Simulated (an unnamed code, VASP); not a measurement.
# BP in VASP and in the unnamed code

Contents of INCAR:

```
SYSTEM = BP
PREC = Accurate
ENCUT = 520
EDIFF = 1E-7
ISMEAR = -1
SIGMA = 0.02
LREAL = .FALSE.
LASPH = .TRUE.
NELM = 100
ALGO = Normal
ISIF = 2
LWAVE = .FALSE.
LCHARG = .FALSE.
GGA = PE
NBANDS = 11
```

Contents of KPOINTS:

```
regular mesh
0
G
  10 10 10
  0 0 0
```

POSCAR

```
BP
1.0
    0.0756105226      2.3439262006      2.3439262006
    2.3439262006      0.0756105226      2.3439262006
    2.3439262006      2.3439262006      0.0756105226
B P
1 1
Direct
    0.0007084724      0.0007084724      0.0007084724
    0.2492915276      0.2492915276      0.2492915276
```

Input for the unnamed code:

```yaml
crystal:
  lattice:
    - [0.0756105226, 2.3439262006, 2.3439262006]
    - [2.3439262006, 0.0756105226, 2.3439262006]
    - [2.3439262006, 2.3439262006, 0.0756105226]
  atoms:
    - { symbol: B, position: [0.0007084724, 0.0007084724, 0.0007084724] }
    - { symbol: P, position: [0.2492915276, 0.2492915276, 0.2492915276] }
kpoints:
  mp_grid: { grid: [10, 10, 10] }
  band_path:
    path:
      - [0.0, 0.0, 0.0]
      - [-0.5, -0.5, 0.0]
      - [-0.375, -0.375, 0.25]
      - [-0.375, 0.0, 0.375]
      - [0.0, 0.0, 0.5]
      - [-0.5, -0.25, 0.25]
      - [-0.002604, 0.4375, 0.4375]
    npoints: 1
hamiltonian:
  xc: pbe
scf:
  occupations: { method: fermi_dirac, width: 0.02 }
  n_extra_bands: 4
output:
  forces: true
  stress: true
  eigenvalues: true
```

Change from the starting cell: shear_111 strain +5.0%.

Alike in both runs: task single point; functional PBE; k mesh 10 × 10 × 10; occupations fermi-dirac, width 0.02 eV; no spin polarisation.

|  | VASP | unnamed code |
| --- | --- | --- |
| version | VASP 6.6.1 | unnamed code |
| potentials or method | VASP PAW PBE potentials, release 64 (B, P) | plane waves, PAW |
| plane-wave cutoff (eV) | 520 | 420 |
| valence electrons in the cell | 8 | 8 |

VASP gave:

* gap on the k mesh at the Fermi level (eV): 1.13
* pressure (GPa): -6.0
* traceless stress, the component that is largest in VASP (GPa): -5.53
* rms of the force components (eV/Å): 0.019

Question: What did the unnamed code give for the same quantities?

Answer: gap on the k mesh at the Fermi level (eV): 1.14; pressure (GPa): -5.8; traceless stress, the component that is largest in VASP (GPa): -5.52; rms of the force components (eV/Å): 0.021.

Atom by atom the forces differ by 0.002 eV/Å (rms over components). The functional is the same, so the differences come from potentials, cutoffs and numerics.

How long it took:

- unnamed code: 1.9 s of wall time on 2 threads (processor not recorded), started by `dft run input.yaml --threads 2 --pin off --max-ram 2211MiB --backend cpu --events-out ev --progress --plain --runs-dir out`.

Each time is that of a single run on a shared host, so it is rough. A run may also have computed things that aren't shown. The unnamed code was a development build. These times show the scale of the cost.
